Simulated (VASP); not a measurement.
Input of a VASP 6.6.1 run:

The input INCAR:

```
PREC = Accurate
ENCUT = 400
EDIFF = 1E-6
ISMEAR = 0
SIGMA = 0.04
LREAL = F
LASPH = T
NELM = 120
ALGO = Normal
ISIF = 2
LWAVE = F
LCHARG = F
LDIPOL = T
IDIPOL = 3
DIPOL = 0.5 0.5 0.624
GGA = PE
IVDW = 12
NBANDS = 18
GGA_COMPAT = F
NELMDL = -8
```

The input KPOINTS:

```
regular mesh
0
Gamma
  12 12 1
```

POSCAR

```
HfS2
1.0
    3.6644075762      0.0000000000      0.0000000000
   -1.8322037881      3.1734700508      0.0000000000
    0.0000000000      0.0000000000     24.0400000000
S Hf
2 1
Direct
    0.0000000000      0.0000000000      0.5640812206
    0.3333333333      0.6666666667      0.6832363676
    0.6666666667      0.3333333333      0.6236198793
```

Potentials or basis: VASP PAW PBE potentials, release 64 (S, Hf_pv).

Run with:

```console
$ cat potpaw_PBE.64/S/POTCAR potpaw_PBE.64/Hf_pv/POTCAR > POTCAR
$ mpirun -np 1 vasp_std > vasp.out
```

Problem. Predict the band gap on the k mesh.

Solution. 1.39 eV (least direct gap 2.10 eV).

Problem. Predict the dispersion energy per atom.

Solution. -0.223 eV.

Problem. Predict the largest force.

Solution. 0.044 eV/Å.

Forces on the atoms (eV/Å):
```
S    0.000  0.000  0.029
S    0.000  0.000 -0.044
Hf   0.000  0.000  0.016
```

Caveat: spin-orbit coupling is left out, which moves the levels of the heavy elements.

Cost: the PBE+D3(BJ) single point behind this (3 atoms in its input) needed 2.8 min of wall time on one MPI rank of Intel Xeon 8259CL. The host was shared with other jobs.
